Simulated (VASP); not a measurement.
# Si2W (I4/mmm) in VASP: single point with r2SCAN

Aim: the single point of Si2W with r2SCAN.

Program: VASP 6.6.1. These are calculated values, not measurements. Logs are shortened: lines on timing, memory, paths and dates and some standing lists are left out, and cuts for length are marked.

**1. The cell of the first run**

Symmetry: I4/mmm, No. 139, tetragonal system. Conventional cell: a = 3.214 Å, b = 3.214 Å, c = 7.830 Å, α = 90.00°, β = 90.00°, γ = 90.00°. Within 3.4 Å of Si (site symmetry 4mm) lie 9 Si at 2.59 to 3.21 Å and 5 W at 2.62 Å. Within 3.4 Å of W (site symmetry 4/mmm) lie 10 Si at 2.62 Å and 4 W at 3.21 Å.

**2. Single point, r2SCAN**

Input file POSCAR:

```
Si2W
1.0
   -1.6069000000      1.6069000000      3.9149500000
    1.6069000000     -1.6069000000      3.9149500000
    1.6069000000      1.6069000000     -3.9149500000
Si W
2 1
Direct
    0.3347000000      0.3347000000      0.0000000000
    0.6653000000      0.6653000000      0.0000000000
    0.0000000000      0.0000000000      0.0000000000
```

Input file INCAR.step1:

```
SYSTEM = Si2W
PREC = Accurate
ENCUT = 550
ISMEAR = 0
SIGMA = 0.1
LREAL = .False.
LASPH = .True.
NELM = 120
NBANDS = 18
GGA = PE
ALGO = Normal
EDIFF = 1E-5
LWAVE = .True.
LCHARG = .False.
GGA_COMPAT = .False.
```

Input file INCAR.step2:

```
SYSTEM = Si2W
PREC = Accurate
ENCUT = 550
EDIFF = 1E-6
ISMEAR = 0
SIGMA = 0.1
LREAL = .False.
LASPH = .True.
NELM = 120
ALGO = Normal
ISIF = 2
LWAVE = .False.
LCHARG = .False.
METAGGA = R2SCAN
LMIXTAU = .True.
NBANDS = 18
ISTART = 1
GGA_COMPAT = .False.
```

Input file KPOINTS:

```
regular mesh
0
Gamma
  8 8 8
  0 0 0
```

Potentials or basis: VASP PAW PBE potentials, release 64 (Si, W_sv).

The run is started by

```console
cat potpaw_PBE.64/Si/POTCAR potpaw_PBE.64/W_sv/POTCAR > POTCAR
cp INCAR.step1 INCAR
mpirun -np 1 vasp_std > vasp.out
cp INCAR.step2 INCAR
mpirun -np 1 vasp_std > vasp.out
```

OUTCAR:

```text
SYSTEM = Si2W
   PREC = Accurate
   ENCUT = 550
   EDIFF = 1E-6
   ISMEAR = 0
   LREAL = .False.
   LASPH = .True.
   NELM = 120
   ISIF = 2
   METAGGA = R2SCAN
   ISTART = 1

 ion  position               nearest neighbor table
   1  0.335  0.335  0.000-   2 2.59   3 2.62   3 2.62   3 2.62   3 2.62   3 2.62   2 2.63   2 2.63
                             2 2.63   2 2.63
   2  0.665  0.665  0.000-   1 2.59   3 2.62   3 2.62   3 2.62   3 2.62   3 2.62   1 2.63   1 2.63
                             1 2.63   1 2.63
   3  0.000  0.000  0.000-   2 2.62   2 2.62   2 2.62   1 2.62   2 2.62   1 2.62   1 2.62   1 2.62
                             1 2.62   2 2.62

  LATTYP: Found a body centered tetragonal cell.
 ALAT       =     3.2138000000
 C/A-ratio  =     2.4363370465

  Lattice vectors:

 A1 = (  -1.6069000000,   1.6069000000,   3.9149500000)
 A2 = (   1.6069000000,  -1.6069000000,   3.9149500000)
 A3 = (   1.6069000000,   1.6069000000,  -3.9149500000)

Analysis of symmetry for initial positions (statically):
=====================================================================
 Subroutine PRICEL returns:
 Original cell was already a primitive cell.

 Routine SETGRP: Setting up the symmetry group for a
 body centered tetragonal supercell.

 Subroutine GETGRP returns: Found 16 space group operations
 (whereof 16 operations were pure point group operations)
 out of a pool of 16 trial point group operations.

The static configuration has the point symmetry D_4h.

Analysis of symmetry for dynamics (positions and initial velocities):
=====================================================================
 Subroutine PRICEL returns:
 Original cell was already a primitive cell.

 Routine SETGRP: Setting up the symmetry group for a
 body centered tetragonal supercell.

 Subroutine GETGRP returns: Found 16 space group operations
 (whereof 16 operations were pure point group operations)
 out of a pool of 16 trial point group operations.

The dynamic configuration has the point symmetry D_4h.

 Subroutine INISYM returns: Found 16 space group operations
 (whereof 16 operations are pure point group operations),
 and found     1 'primitive' translations

----------------------------------------------------------------------------------------

                                     Primitive cell

  volume of cell :      40.4356

  direct lattice vectors                    reciprocal lattice vectors
    -1.606900000  1.606900000  3.914950000     0.000000000  0.311158131  0.127715552
     1.606900000 -1.606900000  3.914950000     0.311158131  0.000000000  0.127715552
     1.606900000  1.606900000 -3.914950000     0.311158131  0.311158131  0.000000000

  length of vectors
     4.526708376  4.526708376  4.526708376     0.336348992  0.336348992  0.440044048

  position of ions in fractional coordinates (direct lattice)
     0.334700000  0.334700000  0.000000000
     0.665300000  0.665300000  0.000000000
     0.000000000  0.000000000  0.000000000

  ion indices of the primitive-cell ions
   primitive index   ion index
                 1           1
                 2           2
                 3           3

----------------------------------------------------------------------------------------

 KPOINTS: regular mesh

Automatic generation of k-mesh.
 Grid dimensions read from file:
 generate k-points for:    8    8    8

 Generating k-lattice:

  Cartesian coordinates                     Fractional coordinates (reciprocal lattice)
     0.000000000  0.038894766  0.015964444     0.125000000  0.000000000  0.000000000
     0.038894766  0.000000000  0.015964444     0.000000000  0.125000000  0.000000000
     0.038894766  0.038894766  0.000000000     0.000000000  0.000000000  0.125000000

  Length of vectors
     0.042043624  0.042043624  0.055005506

  Shift w.r.t. Gamma in fractional coordinates (k-lattice)
     0.000000000  0.000000000  0.000000000

 Subroutine IBZKPT returns following result:
 ===========================================

 Found     59 irreducible k-points:

 Following reciprocal coordinates:
            Coordinates               Weight
  0.000000  0.000000  0.000000      1.000000
  0.125000  0.000000  0.000000      8.000000
  0.250000  0.000000  0.000000      8.000000
  0.375000  0.000000  0.000000      8.000000
  0.500000  0.000000  0.000000      4.000000
  0.125000  0.125000  0.000000      8.000000
[... 16 lines left out ...]
  0.250000  0.125000  0.125000     16.000000
  0.375000  0.125000  0.125000      8.000000
 [... further k-points ...]
   k-points           NKPTS =     59   k-points in BZ     NKDIM =     59   number of bands    NBANDS=     18
   number of dos      NEDOS =    301   number of ions     NIONS =      3
   total plane-waves  NPLWV =  46656
   dimension x,y,z NGX =    36 NGY =   36 NGZ =   36
   dimension x,y,z NGXF=    72 NGYF=   72 NGZF=   72
   ions per type =               2   1
   NGX,Y,Z   is equivalent  to a cutoff of  13.22, 13.22, 13.22 a.u.
   NGXF,Y,Z  is equivalent  to a cutoff of  26.44, 26.44, 26.44 a.u.
 SYSTEM =  Si2W
   PREC   = accura    normal or accurate (medium, high low for compatibility)
   ISTART =      1    job   : 0-new  1-cont  2-samecut
   ICHARG =      0    charge: 1-file 2-atom 10-const
   ISPIN  =      1    spin polarized calculation?
   LNONCOLLINEAR =      F non collinear calculations
   LSORBIT =      F    spin-orbit coupling
   LASPH  =      T    aspherical Exc in radial PAW
   ENCUT  =  550.0 eV  40.42 Ry    6.36 a.u.   8.66  8.66  8.66*2*pi/ulx,y,z
   NELM   =    120;   NELMIN=  2; NELMDL=  0     # of ELM steps
   EDIFF  = 0.1E-05   stopping-criterion for ELM
   LREAL  =      F    real-space projection
[... 7 lines left out ...]
   TEBEG  =    0.0;   TEEND  =   0.0 temperature during run
   PSTRESS=    0.0 pullay stress
   NELECT =      22.0000    total number of electrons
   NUPDOWN=      -1.0000    fix difference up-down
   EMIN   =  10.00;   EMAX   =-10.00  energy-range for DOS
   EFERMI =   0.00;   METHOD = LEGACY
   ISMEAR =     0;   SIGMA  =   0.10  broadening in eV -4-tet -1-fermi 0-gaus
   EFERMI_NEDOS =   21; number of points for ismear=-14 and -15
   IALGO  =     38    algorithm
   IMIX   =      4    mixing-type and parameters
     AMIX     =   0.40;   BMIX     =  1.00
     AMIX_MAG =   1.60;   BMIX_MAG =  1.00
  volume/ion in A,a.u.               =      13.48        90.96
  Fermi-wavevector in a.u.,A,eV,Ry     =   1.336476  2.525573 24.302284  1.786167
  Thomas-Fermi vector in A             =   2.465099
   LORBIT       =      0    0 simple, 1 ext, 2 COOP (PROOUT), +10 PAW based schemes
   METAGGA = R2SCAN    functional components
   LHFCALC =     F    Hartree Fock is set to
   AEXX    =    0.0000 exact exchange contribution
   IVDW    =     0    specifies the selected vdW correction
   LEPSILON=     F    determine dielectric tensor
   LRPA    =     F    only Hartree local field effects (RPA)
 non-spin polarized calculation
 Gauss-broadening in eV      SIGMA  =   0.10
  energy-cutoff  :      550.00
  volume of cell :       40.44
 maximum number of plane-waves:      1208
   NGX = 17   NGY = 17   NGZ = 17

 number of electron      21.9999999 magnetization

 Free energy of the ion-electron system (eV)
  ---------------------------------------------------
  ext. energy  EPLUGINS =         0.00000000
  ---------------------------------------------------
  free energy    TOTEN  =       -69.81700712 eV

  energy without entropy =      -69.81606139  energy(sigma->0) =      -69.81653426

 E-fermi :  11.8051     XC(G=0): -13.5038

 val. band max:       11.6517694712   @ k =  -0.2500  -0.3750   0.2500
 cond. band min:      11.8455609825   @ k =  -0.3750   0.5000   0.3750
 fundamental gap:      0.1937915113
 Fermi energy:        11.8051490660

 k-point     1 :       0.0000    0.0000    0.0000
  band No.  band energies     occupation
      1     -63.8232      2.00000
      2     -27.4600      2.00000
      3     -27.4192      2.00000
      4     -27.4192      2.00000
      5      -2.9330      2.00000
      6       4.6870      2.00000
[... 10 lines left out ...]
     17      17.8919      0.00000
     18      17.8919      0.00000

 k-point     2 :       0.1250    0.0000    0.0000
  band No.  band energies     occupation
      1     -63.8219      2.00000
      2     -27.4575      2.00000
      3     -27.4542      2.00000
      4     -27.4159      2.00000
      5      -2.6193      2.00000
      6       4.7008      2.00000
[... 10 lines left out ...]
     17      17.9997      0.00000
     18      18.9303      0.00000

 k-point     3 :       0.2500    0.0000    0.0000
  band No.  band energies     occupation
      1     -63.8188      2.00000
      2     -27.5385      2.00000
      3     -27.4509      2.00000
      4     -27.4080      2.00000
      5      -1.7128      2.00000
      6       4.4134      2.00000
[... 10 lines left out ...]
     17      19.2669      0.00000
     18      21.0677      0.00000

 k-point     4 :       0.3750    0.0000    0.0000
  band No.  band energies     occupation
      1     -63.8156      2.00000
      2     -27.6214      2.00000
      3     -27.4444      2.00000
      4     -27.4001      2.00000
      5      -0.3137      2.00000
      6       3.1636      2.00000
[... 375 lines left out ...]
      4     -27.4389      2.00000
      5      -0.7809      2.00000
      6       4.7012      2.00000
[... 10 lines left out ...]
     17      17.4623      0.00000
     18      20.9119      0.00000

 k-point    23 :       0.2500    0.1250    0.1250
  band No.  band energies     occupation
      1     -63.8113      2.00000
      2     -27.6048      2.00000
      3     -27.5137      2.00000
      4     -27.4320      2.00000
      5       0.4653      2.00000
      6       3.6034      2.00000
[... 10 lines left out ...]
     17      18.6573      0.00000
     18      20.8254      0.00000

 k-point    24 :       0.3750    0.1250    0.1250
  band No.  band energies     occupation
      1     -63.8100      2.00000
      2     -27.6378      2.00000
      3     -27.5096      2.00000
      4     -27.4291      2.00000
      5       1.7562      2.00000
      6       2.2768      2.00000
[... 10 lines left out ...]
     17      19.2669      0.00000
     18      20.7861      0.00000

 [... further k-points ...]

------------------------ aborting loop because EDIFF is reached ----------------------------------------

  FORCE on cell =-STRESS in cart. coord.  units (eV):
  Direction    XX          YY          ZZ          XY          YZ          ZX
  --------------------------------------------------------------------------------------
  -------------------------------------------------------------------------------------
  Total       -0.0822277     -0.0822277     -0.5639898      0.0000000     -0.0000000      0.0000000
  in kB       -3.2581040     -3.2581040    -22.3469344      0.0000000     -0.0000000      0.0000000
  external PRESSURE =      -9.6210475 kB  Pullay stress =       0.0000000 kB

 VOLUME and BASIS-vectors are now :
 -----------------------------------------------------------------------------
  energy-cutoff  :      550.00
  volume of cell :       40.44
      direct lattice vectors                 reciprocal lattice vectors
    -1.606900000  1.606900000  3.914950000     0.000000000  0.311158131  0.127715552
     1.606900000 -1.606900000  3.914950000     0.311158131  0.000000000  0.127715552
     1.606900000  1.606900000 -3.914950000     0.311158131  0.311158131  0.000000000

 POSITION                                       TOTAL-FORCE (eV/Angst)
 -----------------------------------------------------------------------------------
      0.00000      0.00000      2.62067         0.000000      0.000000      0.066012
      0.00000      0.00000      5.20923        -0.000000     -0.000000     -0.066012
      0.00000      0.00000      0.00000        -0.000000     -0.000000     -0.000000
 -----------------------------------------------------------------------------------
    total drift:                               -0.000000     -0.000000      0.000000

  FREE ENERGIE OF THE ION-ELECTRON SYSTEM (eV)
  ---------------------------------------------------
  free  energy   TOTEN  =       -69.8170071241 eV

  energy  without entropy=      -69.8160613943  energy(sigma->0) =      -69.81653426
```

Run time: 3.9 min. Hardware: 1 thread of Intel Xeon 8481C, shared host; peak memory 0.24 GiB.

Results:

* Free energy: -69.8170 eV
* Pressure: -1.0 GPa
* Largest force: 0.066 eV/Å
* Band gap on the k mesh: zero (bands 11 and 12 overlap by 1.23 eV)

Forces on the atoms (eV/Å):
```
Si   0.000  0.000  0.066
Si   0.000  0.000 -0.066
W    0.000  0.000  0.000
```

Caveat: the PAW data sets were made with another functional, which shifts forces and pressure a little; spin-orbit coupling is left out, which moves the levels of the heavy elements.

The gap in the log of VASP goes by the Fermi energy; the results here count the filled bands.